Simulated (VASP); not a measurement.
CdTe: single point with r2SCAN

CdTe:

```
CELL_PARAMETERS angstrom
3.21941 -3.21941 0.00000
0.00000 3.21941 -3.21941
6.53078 6.53078 6.53078
ATOMIC_POSITIONS crystal
Cd 0.00000 0.00000 0.00096
Cd 0.33333 0.66667 0.33429
Cd 0.66667 0.33333 0.66762
Te 0.00000 0.00000 0.24904
Te 0.33333 0.66667 0.58238
Te 0.66667 0.33333 0.91571
```

```
Program             : VASP 6.6.1
Task                : single point
Functional          : r2SCAN
Potentials or basis : VASP PAW PBE potentials, release 64 (Cd, Te)
Cutoff              : 440 eV
k mesh              : 4 × 4 × 2
Occupations         : fermi-dirac, width 0.05 eV
Spin                : no spin polarisation
```

```yaml
Pressure: 1.9 GPa
Largest_force: 0.023 eV/Å
Band_gap_on_the_k_mesh: 1.26 eV
```

Forces on the atoms (eV/Å):
```
Cd   0.014  0.014  0.014
Cd   0.014  0.014  0.014
Cd   0.014  0.014  0.014
Te  -0.014 -0.014 -0.014
Te  -0.014 -0.014 -0.014
Te  -0.014 -0.014 -0.014
```

Stress tensor (GPa, compression positive):
```
 1.90 -0.31 -0.31
-0.31  1.90 -0.31
-0.31 -0.31  1.90
```

Levels at points of the mesh, in eV from the valence-band top:
| k point | band 23 | band 24 | band 25 | band 26 | band 27 | band 28 | band 29 | band 30 | band 31 | band 32 |
| --- | --- | --- | --- | --- | --- | --- | --- | --- | --- | --- |
| (0.00, 0.00, 0.00) | -0.61 | -0.61 | -0.08 | 0.00 | 0.00 | 1.26 | 2.42 | 2.42 | 4.91 | 5.04 |
| (0.50, 0.00, 0.00) | -1.92 | -1.74 | -1.74 | -1.13 | -1.13 | 2.80 | 2.98 | 3.13 | 3.13 | 4.99 |
| (0.00, 0.00, 0.50) | -0.78 | -0.23 | -0.23 | -0.23 | -0.23 | 2.31 | 2.32 | 2.32 | 5.06 | 5.06 |
| (0.50, 0.00, 0.50) | -2.29 | -1.68 | -1.68 | -0.87 | -0.81 | 2.17 | 3.16 | 3.16 | 3.92 | 3.92 |

Run time: 3.1 min on 1 thread of Intel Xeon 8481C, with other jobs on the host, peak memory 0.31 GiB.

Caveat: the PAW data sets were made with another functional, which shifts forces and pressure a little; spin-orbit coupling is left out, which moves the levels of the heavy elements.
